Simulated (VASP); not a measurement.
# K (P4/mmm) in VASP: single point with PBE+D3(BJ)

Aim: the single point of K with PBE+D3(BJ).

Program: VASP 6.6.1. These are calculated values, not measurements. Logs are shortened: lines on timing, memory, paths and dates and some standing lists are left out, and cuts for length are marked.

## Step 1: The cell of the first run

The structure is tetragonal, space group P4/mmm (No. 123). The conventional cell has a = 10.080 Å, b = 10.080 Å, c = 4.325 Å, α = 90.00°, β = 90.00°, γ = 90.00°. K (site symmetry 4/mmm) has 2 K at 4.32 Å within 5.7 Å.

## Step 2: Single point, PBE+D3(BJ)

File INCAR:

```
ALGO     = Normal         # electronic algorithm
EDIFF    = 1E-6           # SCF threshold, eV
ENCUT    = 500            # plane-wave cutoff, eV
GGA      = PE             # functional
GGA_COMPAT= False        
ISIF     = 2              # what is computed and relaxed
ISMEAR   = 0              # smearing method
IVDW     = 12             # dispersion correction
LASPH    = True           # aspherical terms in the spheres
LCHARG   = False          # write CHGCAR
LREAL    = False          # projectors in reciprocal space
LWAVE    = False          # write WAVECAR
NBANDS   = 10             # bands
NELM     = 120            # most SCF steps
PREC     = Accurate       # precision mode
SIGMA    = 0.1            # smearing width, eV
```

File KPOINTS:

```
k-points
0
Gamma
  2 2 4
```

File POSCAR:

```
K
1.0
   10.0796055900      0.0000000000      0.0000000000
    0.0000000000     10.0796055900      0.0000000000
    0.0000000000      0.0000000000      4.3245983300
K
1
Direct
    0.0000000000      0.0000000000      0.0000000000
```

Potentials or basis: VASP PAW PBE potentials, release 64 (K_sv).

The run is started by

```bash
> cat potpaw_PBE.64/K_sv/POTCAR > POTCAR
> mpirun -np 1 vasp_std > vasp.out
```

OUTCAR:

```text
EDIFF = 1E-6
   ENCUT = 500
   GGA = PE
   ISIF = 2
   ISMEAR = 0
   IVDW = 12
   LASPH = True
   LREAL = False
   NELM = 120
   PREC = Accurate
 IVDW          = 12

 ion  position               nearest neighbor table
   1  0.000  0.000  0.000-

  LATTYP: Found a simple tetragonal cell.
 ALAT       =    10.0796055900
 C/A-ratio  =     0.4290443997

  Lattice vectors:

 A1 = (  10.0796055900,   0.0000000000,   0.0000000000)
 A2 = (   0.0000000000,  10.0796055900,   0.0000000000)
 A3 = (   0.0000000000,   0.0000000000,   4.3245983300)

Analysis of symmetry for initial positions (statically):
=====================================================================
 Subroutine PRICEL returns:
 Original cell was already a primitive cell.

 Routine SETGRP: Setting up the symmetry group for a
 simple tetragonal supercell.

 Subroutine GETGRP returns: Found 16 space group operations
 (whereof 16 operations were pure point group operations)
 out of a pool of 16 trial point group operations.

The static configuration has the point symmetry D_4h.

Analysis of symmetry for dynamics (positions and initial velocities):
=====================================================================
 Subroutine PRICEL returns:
 Original cell was already a primitive cell.

 Routine SETGRP: Setting up the symmetry group for a
 simple tetragonal supercell.

 Subroutine GETGRP returns: Found 16 space group operations
 (whereof 16 operations were pure point group operations)
 out of a pool of 16 trial point group operations.

The dynamic configuration has the point symmetry D_4h.

 Subroutine INISYM returns: Found 16 space group operations
 (whereof 16 operations are pure point group operations),
 and found     1 'primitive' translations

----------------------------------------------------------------------------------------

                                     Primitive cell

  volume of cell :     439.3725

  direct lattice vectors                    reciprocal lattice vectors
    10.079605590  0.000000000  0.000000000     0.099210231  0.000000000  0.000000000
     0.000000000 10.079605590  0.000000000     0.000000000  0.099210231  0.000000000
     0.000000000  0.000000000  4.324598330     0.000000000  0.000000000  0.231235348

  length of vectors
    10.079605590 10.079605590  4.324598330     0.099210231  0.099210231  0.231235348

  position of ions in fractional coordinates (direct lattice)
     0.000000000  0.000000000  0.000000000

  ion indices of the primitive-cell ions
   primitive index   ion index
                 1           1

----------------------------------------------------------------------------------------

 KPOINTS: k-points

Automatic generation of k-mesh.
 Grid dimensions read from file:
 generate k-points for:    2    2    4

 Generating k-lattice:

  Cartesian coordinates                     Fractional coordinates (reciprocal lattice)
     0.049605116  0.000000000  0.000000000     0.500000000  0.000000000  0.000000000
     0.000000000  0.049605116  0.000000000     0.000000000  0.500000000  0.000000000
     0.000000000  0.000000000  0.057808837     0.000000000  0.000000000  0.250000000

  Length of vectors
     0.049605116  0.049605116  0.057808837

  Shift w.r.t. Gamma in fractional coordinates (k-lattice)
     0.000000000  0.000000000  0.000000000

 Subroutine IBZKPT returns following result:
 ===========================================

 Found      9 irreducible k-points:

 Following reciprocal coordinates:
            Coordinates               Weight
  0.000000  0.000000  0.000000      1.000000
  0.500000  0.000000  0.000000      2.000000
  0.500000  0.500000  0.000000      1.000000
  0.000000  0.000000  0.250000      2.000000
  0.500000  0.000000  0.250000      4.000000
  0.500000  0.500000  0.250000      2.000000
  0.000000  0.000000  0.500000      1.000000
  0.500000  0.000000  0.500000      2.000000
  0.500000  0.500000  0.500000      1.000000
   k-points           NKPTS =      9   k-points in BZ     NKDIM =      9   number of bands    NBANDS=     10
   number of dos      NEDOS =    301   number of ions     NIONS =      1
   total plane-waves  NPLWV = 204800
   dimension x,y,z NGX =    80 NGY =   80 NGZ =   32
   dimension x,y,z NGXF=   160 NGYF=  160 NGZF=   64
   ions per type =               1
   NGX,Y,Z   is equivalent  to a cutoff of  13.19, 13.19, 12.30 a.u.
   NGXF,Y,Z  is equivalent  to a cutoff of  26.39, 26.39, 24.60 a.u.
 SYSTEM =  unknown system
   PREC   = accura    normal or accurate (medium, high low for compatibility)
   ISTART =      0    job   : 0-new  1-cont  2-samecut
   ICHARG =      2    charge: 1-file 2-atom 10-const
   ISPIN  =      1    spin polarized calculation?
   LNONCOLLINEAR =      F non collinear calculations
   LSORBIT =      F    spin-orbit coupling
   LASPH  =      T    aspherical Exc in radial PAW
   ENCUT  =  500.0 eV  36.75 Ry    6.06 a.u.  18.38 18.38  7.88*2*pi/ulx,y,z
   NELM   =    120;   NELMIN=  2; NELMDL= -5     # of ELM steps
   EDIFF  = 0.1E-05   stopping-criterion for ELM
   LREAL  =      F    real-space projection
   EDIFFG = 0.1E-04   stopping-criterion for IOM
   NSW    =      0    number of steps for IOM
   IBRION =     -1    ionic relax: 0-MD 1-quasi-New 2-CG
   NFREE  =      0    steps in history (QN), initial steepest desc. (CG)
   ISIF   =      2    stress and relaxation
   ISYM   =      2    0-nonsym 1-usesym 2-fastsym
   POTIM  = 0.5000    time-step for ionic-motion
   TEBEG  =    0.0;   TEEND  =   0.0 temperature during run
   PSTRESS=    0.0 pullay stress
   NELECT =       9.0000    total number of electrons
   NUPDOWN=      -1.0000    fix difference up-down
   EMIN   =  10.00;   EMAX   =-10.00  energy-range for DOS
   EFERMI =   0.00;   METHOD = LEGACY
   ISMEAR =     0;   SIGMA  =   0.10  broadening in eV -4-tet -1-fermi 0-gaus
   EFERMI_NEDOS =   21; number of points for ismear=-14 and -15
   IALGO  =     38    algorithm
   IMIX   =      4    mixing-type and parameters
     AMIX     =   0.40;   BMIX     =  1.00
     AMIX_MAG =   1.60;   BMIX_MAG =  1.00
  volume/ion in A,a.u.               =     439.37      2965.03
  Fermi-wavevector in a.u.,A,eV,Ry     =   0.447931  0.846467  2.729906  0.200642
  Thomas-Fermi vector in A             =   1.427117
   LORBIT       =      0    0 simple, 1 ext, 2 COOP (PROOUT), +10 PAW based schemes
   GGA     = PE    functional components
   LHFCALC =     F    Hartree Fock is set to
   AEXX    =    0.0000 exact exchange contribution
   IVDW    =    12    specifies the selected vdW correction
   LEPSILON=     F    determine dielectric tensor
   LRPA    =     F    only Hartree local field effects (RPA)
 non-spin polarized calculation
 Gauss-broadening in eV      SIGMA  =   0.10
  energy-cutoff  :      500.00
  volume of cell :      439.37
 maximum number of plane-waves:     11192
 NGX is ok and might be reduce to    80

 number of electron       9.0000000 magnetization

 Free energy of the ion-electron system (eV)
  ---------------------------------------------------
  ext. energy  EPLUGINS =         0.00000000
  ---------------------------------------------------
  free energy    TOTEN  =        -0.49538631 eV

  energy without entropy =       -0.46904398  energy(sigma->0) =       -0.48221514

 E-fermi :  -1.9928     XC(G=0):  -2.0606

 val. band max:       -2.0311380975   @ k =   0.0000   0.0000   0.2500
 cond. band min:      -1.9922398676   @ k =   0.5000   0.0000   0.2500
 fundamental gap:      0.0388982299
 Fermi energy:        -1.9928087807

 k-point     1 :       0.0000    0.0000    0.0000
  band No.  band energies     occupation
      1     -34.5776      2.00000
      2     -18.0672      2.00000
      3     -18.0672      2.00000
      4     -17.9884      2.00000
      5      -2.6175      2.00000
      6      -0.5878      0.00000
      7      -0.5878      0.00000
      8      -0.1084      0.00000
      9       0.1438      0.00000
     10       0.7528      0.00000

 k-point     2 :       0.5000    0.0000    0.0000
  band No.  band energies     occupation
      1     -34.5776      2.00000
      2     -18.0673      2.00000
      3     -18.0673      2.00000
      4     -17.9884      2.00000
      5      -2.5830      2.00000
      6      -0.9845      0.00000
      7      -0.5360      0.00000
      8       0.1128      0.00000
      9       0.4727      0.00000
     10       0.8869      0.00000

 k-point     3 :       0.5000    0.5000    0.0000
  band No.  band energies     occupation
      1     -34.5776      2.00000
      2     -18.0673      2.00000
      3     -18.0673      2.00000
      4     -17.9884      2.00000
      5      -2.5508      2.00000
      6      -0.9032      0.00000
      7      -0.9032      0.00000
      8      -0.0133      0.00000
      9       0.8593      0.00000
     10       0.9357      0.00000

 k-point     4 :       0.0000    0.0000    0.2500
  band No.  band energies     occupation
      1     -34.5757      2.00000
      2     -18.0632      2.00000
      3     -18.0632      2.00000
      4     -18.0280      2.00000
      5      -2.0311      1.41222
      6      -0.2289      0.00000
      7      -0.2289      0.00000
      8       0.4163      0.00000
      9       0.6214      0.00000
     10       1.1860      0.00000

 k-point     5 :       0.5000    0.0000    0.2500
  band No.  band energies     occupation
      1     -34.5757      2.00000
      2     -18.0632      2.00000
      3     -18.0632      2.00000
      4     -18.0280      2.00000
      5      -1.9922      0.99358
      6      -0.5647      0.00000
      7      -0.1884      0.00000
      8       0.6051      0.00000
      9       0.9346      0.00000
     10       1.1770      0.00000

 k-point     6 :       0.5000    0.5000    0.2500
  band No.  band energies     occupation
      1     -34.5757      2.00000
      2     -18.0632      2.00000
      3     -18.0632      2.00000
      4     -18.0280      2.00000
      5      -1.9558      0.60062
      6      -0.4960      0.00000
      7      -0.4960      0.00000
      8       0.4754      0.00000
      9       1.0908      0.00000
     10       1.3476      0.00000

 k-point     7 :       0.0000    0.0000    0.5000
  band No.  band energies     occupation
      1     -34.5737      2.00000
      2     -18.0672      2.00000
      3     -18.0592      2.00000
      4     -18.0592      2.00000
      5      -0.6008      0.00000
      6      -0.3136      0.00000
      7       0.4032      0.00000
      8       0.4032      0.00000
      9       1.4601      0.00000
     10       1.4601      0.00000

 k-point     8 :       0.5000    0.0000    0.5000
  band No.  band energies     occupation
      1     -34.5737      2.00000
      2     -18.0671      2.00000
      3     -18.0592      2.00000
      4     -18.0592      2.00000
      5      -0.5687      0.00000
      6      -0.2546      0.00000
      7       0.2902      0.00000
      8       0.4141      0.00000
      9       1.0379      0.00000
     10       1.5171      0.00000

 k-point     9 :       0.5000    0.5000    0.5000
  band No.  band energies     occupation
      1     -34.5737      2.00000
      2     -18.0671      2.00000
      3     -18.0592      2.00000
      4     -18.0592      2.00000
      5      -0.5388      0.00000
      6      -0.1978      0.00000
      7       0.3102      0.00000
      8       0.3102      0.00000
      9       1.1236      0.00000
     10       1.1236      0.00000

------------------------ aborting loop because EDIFF is reached ----------------------------------------

 Edisp (eV)   -0.01751

 E8    (eV) :    -0.0097

  FORCE on cell =-STRESS in cart. coord.  units (eV):
  Direction    XX          YY          ZZ          XY          YZ          ZX
  --------------------------------------------------------------------------------------
  -------------------------------------------------------------------------------------
  Total      -0.02977    -0.02977     0.05106     0.00000     0.00000    -0.00000
  in kB      -0.10855    -0.10855     0.18619     0.00000     0.00000    -0.00000
  external pressure =       -0.01 kB  Pullay stress =        0.00 kB

 VOLUME and BASIS-vectors are now :
 -----------------------------------------------------------------------------
  energy-cutoff  :      500.00
  volume of cell :      439.37
      direct lattice vectors                 reciprocal lattice vectors
    10.079605590  0.000000000  0.000000000     0.099210231  0.000000000  0.000000000
     0.000000000 10.079605590  0.000000000     0.000000000  0.099210231  0.000000000
     0.000000000  0.000000000  4.324598330     0.000000000  0.000000000  0.231235348

 POSITION                                       TOTAL-FORCE (eV/Angst)
 -----------------------------------------------------------------------------------
      0.00000      0.00000      0.00000         0.000000      0.000000      0.000000
 -----------------------------------------------------------------------------------
    total drift:                               -0.000000     -0.000000      0.000000

  FREE ENERGIE OF THE ION-ELECTRON SYSTEM (eV)
  ---------------------------------------------------
  free  energy   TOTEN  =        -0.5128996747 eV

  energy  without entropy=       -0.4865573443  energy(sigma->0) =       -0.49972851
```

Wall time 65 s (1 thread of AMD EPYC 7R43 (Zen 3), shared host); peak memory 0.4 GiB.

Results:

| Quantity | Value |
| --- | --- |
| Free energy | -0.5129 eV |
| Pressure | 0.0 GPa |
| Band gap on the k mesh | zero (an odd number of electrons rules out a gap without spin polarisation) |
| Dispersion energy per atom | -0.018 eV |

Caveat: the k points lie up to 0.36 Å⁻¹ apart, too coarse for converged energies and pressures of a metal.

The gap in the log of VASP goes by the Fermi energy; the results here count the filled bands.